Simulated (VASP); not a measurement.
# Cr (P6_3/mmc) in VASP: a series of runs

Cr is run at these levels: PBE; tasks: single point, relaxation of cell and atoms.

All numbers are computed with VASP 6.6.1; they aren't measurements. Logs are shortened: lines on timing, memory, paths and dates and some standing lists are left out, and cuts for length are marked.

**1. The cell of the first run**

The structure is hexagonal, space group P6_3/mmc (No. 194). The conventional cell has a = 2.613 Å, b = 2.613 Å, c = 8.221 Å, α = 90.00°, β = 90.00°, γ = 120.00°. Within 2.8 Å of Cr (site symmetry 3m) lie 10 Cr at 2.09 to 2.61 Å.

This isn't the form of Cr at room conditions, which is bcc.

**2. Single point, PBE**

File INCAR:

```
SYSTEM = Cr
  PREC = Accurate
  ENCUT = 700
  EDIFF = 1E-6
  ISMEAR = 0
  SIGMA = 0.1
  LREAL = .FALSE.
  LASPH = .TRUE.
  NELM = 120
  ALGO = Normal
  ISIF = 2
  LWAVE = .FALSE.
  LCHARG = .FALSE.
  GGA = PE
  NBANDS = 36
  GGA_COMPAT = .FALSE.
```

File KPOINTS:

```
Automatic mesh
0
G
  9 9 2
  0 0 0
```

File POSCAR:

```
Cr
1.0
    2.6127777593      0.0000000000      0.0000000000
   -1.3063888796      2.2627319140      0.0000000000
    0.0000000000      0.0000000000      8.2207318052
Cr
4
Direct
    0.3333333333      0.6666666667      0.3773586798
    0.6666666667      0.3333333333      0.8773586798
    0.6666666667      0.3333333333      0.6226413202
    0.3333333333      0.6666666667      0.1226413202
```

Potentials or basis: VASP PAW PBE potentials, release 64 (Cr_sv).

Command:

```sh
cat potpaw_PBE.64/Cr_sv/POTCAR > POTCAR
mpirun -np 1 vasp_std > vasp.out
```

OUTCAR:

```text
SYSTEM = Cr
   PREC = Accurate
   ENCUT = 700
   EDIFF = 1E-6
   ISMEAR = 0
   LREAL = .FALSE.
   LASPH = .TRUE.
   NELM = 120
   ISIF = 2
   GGA = PE

 ion  position               nearest neighbor table
   1  0.333  0.667  0.377-   4 2.09   3 2.52   3 2.52   3 2.52
   2  0.667  0.333  0.877-   3 2.09   4 2.52   4 2.52   4 2.52
   3  0.667  0.333  0.623-   2 2.09   1 2.52   1 2.52   1 2.52
   4  0.333  0.667  0.123-   1 2.09   2 2.52   2 2.52   2 2.52

  LATTYP: Found a hexagonal cell.
 ALAT       =     2.6127777593
 C/A-ratio  =     3.1463570814

  Lattice vectors:

 A1 = (   2.6127777593,   0.0000000000,   0.0000000000)
 A2 = (  -1.3063888796,   2.2627319140,   0.0000000000)
 A3 = (   0.0000000000,   0.0000000000,   8.2207318052)

Analysis of symmetry for initial positions (statically):
=====================================================================
 Subroutine PRICEL returns:
 Original cell was already a primitive cell.

 Routine SETGRP: Setting up the symmetry group for a
 hexagonal supercell.

 Subroutine GETGRP returns: Found 24 space group operations
 (whereof 12 operations were pure point group operations)
 out of a pool of 24 trial point group operations.

The static configuration has the point symmetry D_3d.
 The point group associated with its full space group is D_6h.

Analysis of symmetry for dynamics (positions and initial velocities):
=====================================================================
 Subroutine PRICEL returns:
 Original cell was already a primitive cell.

 Routine SETGRP: Setting up the symmetry group for a
 hexagonal supercell.

 Subroutine GETGRP returns: Found 24 space group operations
 (whereof 12 operations were pure point group operations)
 out of a pool of 24 trial point group operations.

The dynamic configuration has the point symmetry D_3d.
 The point group associated with its full space group is D_6h.

 Subroutine INISYM returns: Found 24 space group operations
 (whereof 12 operations are pure point group operations),
 and found     1 'primitive' translations

----------------------------------------------------------------------------------------

                                     Primitive cell

  volume of cell :      48.6011

  direct lattice vectors                    reciprocal lattice vectors
     2.612777759  0.000000000  0.000000000     0.382734428  0.220971825  0.000000000
    -1.306388880  2.262731914  0.000000000     0.000000000  0.441943650  0.000000000
     0.000000000  0.000000000  8.220731805     0.000000000  0.000000000  0.121643672
[... 88 lines left out ...]
   LREAL  =      F    real-space projection
   EDIFFG = 0.1E-04   stopping-criterion for IOM
   NSW    =      0    number of steps for IOM
   IBRION =     -1    ionic relax: 0-MD 1-quasi-New 2-CG
   NFREE  =      0    steps in history (QN), initial steepest desc. (CG)
   ISIF   =      2    stress and relaxation
   ISYM   =      2    0-nonsym 1-usesym 2-fastsym
   POTIM  = 0.5000    time-step for ionic-motion
   TEBEG  =    0.0;   TEEND  =   0.0 temperature during run
   PSTRESS=    0.0 pullay stress
   NELECT =      56.0000    total number of electrons
   NUPDOWN=      -1.0000    fix difference up-down
   EMIN   =  10.00;   EMAX   =-10.00  energy-range for DOS
   EFERMI =   0.00;   METHOD = LEGACY
   ISMEAR =     0;   SIGMA  =   0.10  broadening in eV -4-tet -1-fermi 0-gaus
   EFERMI_NEDOS =   21; number of points for ismear=-14 and -15
   IALGO  =     38    algorithm
   IMIX   =      4    mixing-type and parameters
     AMIX     =   0.40;   BMIX     =  1.00
     AMIX_MAG =   1.60;   BMIX_MAG =  1.00
  volume/ion in A,a.u.               =      12.15        81.99
  Fermi-wavevector in a.u.,A,eV,Ry     =   1.716283  3.243304 40.077679  2.945626
  Thomas-Fermi vector in A             =   2.793498
   LORBIT       =      0    0 simple, 1 ext, 2 COOP (PROOUT), +10 PAW based schemes
   GGA     = PE    functional components
   LHFCALC =     F    Hartree Fock is set to
   AEXX    =    0.0000 exact exchange contribution
   IVDW    =     0    specifies the selected vdW correction
   LEPSILON=     F    determine dielectric tensor
   LRPA    =     F    only Hartree local field effects (RPA)
 non-spin polarized calculation
 Gauss-broadening in eV      SIGMA  =   0.10
  energy-cutoff  :      700.00
  volume of cell :       48.60
 maximum number of plane-waves:      2065
 NGX is ok and might be reduce to    24
   NGX = 11   NGY = 11   NGZ = 35

 number of electron      56.0000002 magnetization

 Free energy of the ion-electron system (eV)
  ---------------------------------------------------
  ext. energy  EPLUGINS =         0.00000000
  ---------------------------------------------------
  free energy    TOTEN  =       -35.80857006 eV

  energy without entropy =      -35.77992252  energy(sigma->0) =      -35.79424629

 E-fermi :  13.2006     XC(G=0): -13.3605

 val. band max:       13.1909995227   @ k =   0.1111  -0.0000   0.5000
 cond. band min:      13.2140526221   @ k =   0.2222  -0.0000   0.5000
 fundamental gap:      0.0230530995
 Fermi energy:        13.2005911859

 k-point     1 :       0.0000    0.0000    0.0000
  band No.  band energies     occupation
      1     -58.5204      2.00000
      2     -58.4178      2.00000
      3     -58.2728      2.00000
      4     -58.1658      2.00000
      5     -30.6035      2.00000
      6     -30.1445      2.00000
[... 925 lines left out ...]
     35      16.0024      0.00000
     36      16.0024      0.00000

------------------------ aborting loop because EDIFF is reached ----------------------------------------

  FORCE on cell =-STRESS in cart. coord.  units (eV):
  Direction    XX          YY          ZZ          XY          YZ          ZX
  --------------------------------------------------------------------------------------
  -------------------------------------------------------------------------------------
  Total       -0.2850336     -0.2850336     -0.1570806     -0.0000000      0.0000000      0.0000000
  in kB       -9.3963795     -9.3963795     -5.1782973     -0.0000000      0.0000000      0.0000000
  external PRESSURE =      -7.9903521 kB  Pullay stress =       0.0000000 kB

 VOLUME and BASIS-vectors are now :
 -----------------------------------------------------------------------------
  energy-cutoff  :      700.00
  volume of cell :       48.60
      direct lattice vectors                 reciprocal lattice vectors
     2.612777759  0.000000000  0.000000000     0.382734428  0.220971825  0.000000000
    -1.306388880  2.262731914  0.000000000     0.000000000  0.441943650  0.000000000
     0.000000000  0.000000000  8.220731805     0.000000000  0.000000000  0.121643672

 POSITION                                       TOTAL-FORCE (eV/Angst)
 -----------------------------------------------------------------------------------
     -0.00000      1.50849      3.10216        -0.000000      0.000000      0.025690
      1.30639      0.75424      7.21253         0.000000     -0.000000      0.025690
      1.30639      0.75424      5.11857         0.000000     -0.000000     -0.025690
     -0.00000      1.50849      1.00820        -0.000000      0.000000     -0.025690
 -----------------------------------------------------------------------------------
    total drift:                               -0.000000      0.000000     -0.000000

  FREE ENERGIE OF THE ION-ELECTRON SYSTEM (eV)
  ---------------------------------------------------
  free  energy   TOTEN  =       -35.8085700586 eV

  energy  without entropy=      -35.7799225191  energy(sigma->0) =      -35.79424629
```

OSZICAR:

```text
N       E                     dE             d eps       ncg     rms          rms(c)
DAV:   1     0.144503264419E+04    0.14450E+04   -0.35115E+04  2204   0.667E+03
DAV:   2     0.132142736843E+03   -0.13129E+04   -0.12902E+04  2124   0.123E+03
DAV:   3    -0.135410386497E+02   -0.14568E+03   -0.14057E+03  2164   0.493E+02
DAV:   4    -0.334200301506E+02   -0.19879E+02   -0.19004E+02  2812   0.149E+02
DAV:   5    -0.384399534089E+02   -0.50199E+01   -0.49488E+01  3300   0.551E+01    0.242E+01
DAV:   6    -0.347676363995E+02    0.36723E+01   -0.43896E+01  2996   0.919E+01    0.554E+00
DAV:   7    -0.354058239836E+02   -0.63819E+00   -0.73996E+00  3276   0.226E+01    0.396E+00
DAV:   8    -0.356806887115E+02   -0.27486E+00   -0.25095E+00  3168   0.104E+01    0.355E-01
DAV:   9    -0.357810811282E+02   -0.10039E+00   -0.10224E+00  3236   0.445E+00    0.465E-01
DAV:  10    -0.358016696090E+02   -0.20588E-01   -0.20214E-01  3116   0.203E+00    0.325E-01
DAV:  11    -0.358069424938E+02   -0.52729E-02   -0.52512E-02  3112   0.869E-01    0.976E-02
DAV:  12    -0.358081403121E+02   -0.11978E-02   -0.12110E-02  3172   0.493E-01    0.227E-02
DAV:  13    -0.358084744386E+02   -0.33413E-03   -0.32146E-03  2752   0.166E-01    0.100E-02
DAV:  14    -0.358085447062E+02   -0.70268E-04   -0.66451E-04  2360   0.890E-02    0.386E-03
DAV:  15    -0.358085640015E+02   -0.19295E-04   -0.16619E-04  2000   0.360E-02    0.528E-03
DAV:  16    -0.358085678349E+02   -0.38334E-05   -0.41951E-05  1648   0.241E-02    0.137E-03
DAV:  17    -0.358085698107E+02   -0.19758E-05   -0.11353E-05  1556   0.117E-02    0.153E-03
DAV:  18    -0.358085700586E+02   -0.24781E-06   -0.32138E-06  1328   0.862E-03
   1 F= -.35808570E+02 E0= -.35794246E+02  d E =-.286475E-01
```

stdout:

```text
POSCAR found type information on POSCAR Cr
 POSCAR found :  1 types and       4 ions
 scaLAPACK will be used
 LDA part: xc-table for (Slater+PW92), standard interpolation
 POSCAR, INCAR and KPOINTS ok, starting setup
 FFT: planning ... GRIDC
 FFT: planning ... GRID_SOFT
 FFT: planning ... GRID
 WAVECAR not read
 entering main loop
```

Wall time 2.3 min (1 thread of AMD EPYC 7R43 (Zen 3), shared host); peak memory 0.17 GiB.

What came out:

* Free energy: -35.8086 eV
* Pressure: -0.8 GPa
* Largest force: 0.026 eV/Å
* Band gap on the k mesh: zero (bands 28 and 29 overlap by 0.74 eV)

Forces in eV/Å, atoms in the order of the input:
```
Cr   0.000  0.000  0.026
Cr   0.000  0.000  0.026
Cr   0.000  0.000 -0.026
Cr   0.000  0.000 -0.026
```

Stress tensor (GPa, compression positive):
```
-0.94  0.00  0.00
 0.00 -0.94  0.00
 0.00  0.00 -0.52
```

Caveat: the k points lie up to 0.38 Å⁻¹ apart, too coarse for converged energies and pressures of a metal; the run has no spin polarisation.

**3. Relaxation of cell and atoms, PBE**

This run uses another cell than the first one, of 14.10 Å³/atom.

File INCAR:

```
ALGO = Normal
EDIFF = 1E-7
EDIFFG = -0.04
ENCUT = 700
GGA = PE
GGA_COMPAT = F
IBRION = 2
ISIF = 3
ISMEAR = 0
LASPH = T
LCHARG = F
LREAL = F
LWAVE = F
NELM = 120
NELMIN = 4
NSW = 90
PREC = Accurate
SIGMA = 0.1
```

File KPOINTS:

```
k-points
0
Gamma
  6 6 2
```

File POSCAR:

```
Cr
1.0
    2.8812770771      0.0000000000      0.0000000000
   -1.4406385386      2.4952591441      0.0000000000
    0.0000000000      0.0000000000      7.8473806572
Cr
4
Direct
    0.0000000000      0.0000000000      0.2500000000
    0.0000000000      0.0000000000      0.7500000000
    0.3333333333      0.6666666667      0.7500000000
    0.6666666667      0.3333333333      0.2500000000
```

Potentials or basis: VASP PAW PBE potentials, release 64 (Cr_sv).

Command:

```sh
cat potpaw_PBE.64/Cr_sv/POTCAR > POTCAR
mpirun -np 1 vasp_std > vasp.out
```

OUTCAR:

```text
EDIFF = 1E-7
   EDIFFG = -0.04
   ENCUT = 700
   GGA = PE
   IBRION = 2
   ISIF = 3
   ISMEAR = 0
   LASPH = T
   LREAL = F
   NELM = 120
   NELMIN = 4
   NSW = 90
   PREC = Accurate

 ion  position               nearest neighbor table
   1  0.000  0.000  0.250-   4 1.66   4 1.66   4 1.66
   2  0.000  0.000  0.750-   3 1.66   3 1.66   3 1.66
   3  0.333  0.667  0.750-   2 1.66   2 1.66   2 1.66
   4  0.667  0.333  0.250-   1 1.66   1 1.66   1 1.66

  LATTYP: Found a hexagonal cell.
 ALAT       =     2.8812770771
 C/A-ratio  =     2.7235772358

  Lattice vectors:

 A1 = (   2.8812770771,   0.0000000000,   0.0000000000)
 A2 = (  -1.4406385386,   2.4952591441,   0.0000000000)
 A3 = (   0.0000000000,   0.0000000000,   7.8473806572)

Analysis of symmetry for initial positions (statically):
=====================================================================
 Subroutine PRICEL returns:
 Original cell was already a primitive cell.

 Routine SETGRP: Setting up the symmetry group for a
 hexagonal supercell.

 Subroutine GETGRP returns: Found 24 space group operations
 (whereof 12 operations were pure point group operations)
[... 152 lines left out ...]

 number of electron      55.9999982 magnetization

 Free energy of the ion-electron system (eV)
  ---------------------------------------------------
  ext. energy  EPLUGINS =         0.00000000
  ---------------------------------------------------
  free energy    TOTEN  =       -16.92357278 eV

  energy without entropy =      -16.89677524  energy(sigma->0) =      -16.91017401

------------------------ aborting loop because EDIFF is reached ----------------------------------------

  FORCE on cell =-STRESS in cart. coord.  units (eV):
  Direction    XX          YY          ZZ          XY          YZ          ZX
  --------------------------------------------------------------------------------------
  -------------------------------------------------------------------------------------
  Total       67.2596825     67.2596825     -5.0410169     -0.0000000      0.0000000     -0.0000000
  in kB     1910.0291515   1910.0291515   -143.1539490     -0.0000000      0.0000000     -0.0000000
  external PRESSURE =    1225.6347847 kB  Pullay stress =       0.0000000 kB
[... 1631 lines left out ...]
     32       9.7443      0.00000
     33      11.2235      0.00000

[... ionic steps 4 to 12 ...]

--------------------------------------- Ionic step       13  -------------------------------------------

 number of electron      56.0000008 magnetization

------------------------ aborting loop because EDIFF is reached ----------------------------------------
[... 71 lines left out ...]
--------------------------------------- Ionic step       15  -------------------------------------------

 number of electron      56.0000016 magnetization

 Free energy of the ion-electron system (eV)
  ---------------------------------------------------
  ext. energy  EPLUGINS =         0.00000000
  ---------------------------------------------------
  free energy    TOTEN  =       -33.89404236 eV

  energy without entropy =      -33.88004112  energy(sigma->0) =      -33.88704174

 E-fermi :  10.9838     XC(G=0): -12.4984

 val. band max:       10.9744638406   @ k =   0.1667   0.1667   0.0000
 cond. band min:      11.0078395864   @ k =   0.3333   0.0000   0.0000
 fundamental gap:      0.0333757457
 Fermi energy:        10.9837807772
[... 533 lines left out ...]
  FREE ENERGIE OF THE ION-ELECTRON SYSTEM (eV)
  ---------------------------------------------------
  free  energy   TOTEN  =       -33.8940423605 eV

  energy  without entropy=      -33.8800411221  energy(sigma->0) =      -33.88704174

 reached required accuracy - stopping structural energy minimisation
```

CONTCAR:

```text
Cr
   1.00000000000000
     3.7894717825950877   -0.0000000000200847   -0.0000000000000000
    -1.8947358913806980    3.2817788306408260    0.0000000000000000
    -0.0000000000000000    0.0000000000000000    4.4262831385966148
  Cr
     4
Direct
     0.0000000000000000    0.0000000000000000    0.2500000000000000
     0.0000000000000000    0.0000000000000000    0.7500000000000000
     0.3333333332999970    0.6666666667000030    0.7500000000000000
     0.6666666667000030    0.3333333332999970    0.2500000000000000

  0.00000000E+00  0.00000000E+00  0.00000000E+00
  0.00000000E+00  0.00000000E+00  0.00000000E+00
  0.00000000E+00  0.00000000E+00  0.00000000E+00
  0.00000000E+00  0.00000000E+00  0.00000000E+00
```

Run time: 40 min. Hardware: 1 thread of Intel Xeon Platinum 8259CL at 2.50GHz (Skylake/Cascade Lake), shared host; peak memory 0.23 GiB.

What came out:

```
Free energy                           : -33.8940 eV
Relaxed volume                        : 13.76 Å³/atom
Relaxed cell                          : a = 3.789 Å, b = 3.789 Å, c = 4.426 Å, α = 90.00°, β = 90.00°, γ = 120.00°
Space group after relaxing (to 0.1 Å) : P6_3/mmc (No. 194)
Pressure after relaxing               : 0.0 GPa
Band gap on the k mesh                : zero (bands 28 and 29 overlap by 0.20 eV)
```

Final structure:
```cif
data_structure
_symmetry_space_group_name_H-M 'P 1'
_symmetry_Int_Tables_number 1
_cell_length_a 3.7895
_cell_length_b 3.7895
_cell_length_c 4.4263
_cell_angle_alpha 90.000
_cell_angle_beta 90.000
_cell_angle_gamma 120.000
_cell_volume 55.05
loop_
_atom_site_label
_atom_site_type_symbol
_atom_site_fract_x
_atom_site_fract_y
_atom_site_fract_z
_atom_site_occupancy
Cr1 Cr 0.00000 0.00000 0.25000 1
Cr2 Cr 0.00000 0.00000 0.75000 1
Cr3 Cr 0.33333 0.66667 0.75000 1
Cr4 Cr 0.66667 0.33333 0.25000 1
```

Caveat: the k points lie up to 0.71 Å⁻¹ apart in the final cell; a cell axis changed by over 15 % at a fixed basis, so the end point is rough; the run has no spin polarisation. Spin polarisation is off, so any magnetic state and its effect on volume and gap are missing.

The gap in the log of VASP goes by the Fermi energy; the results here count the filled bands.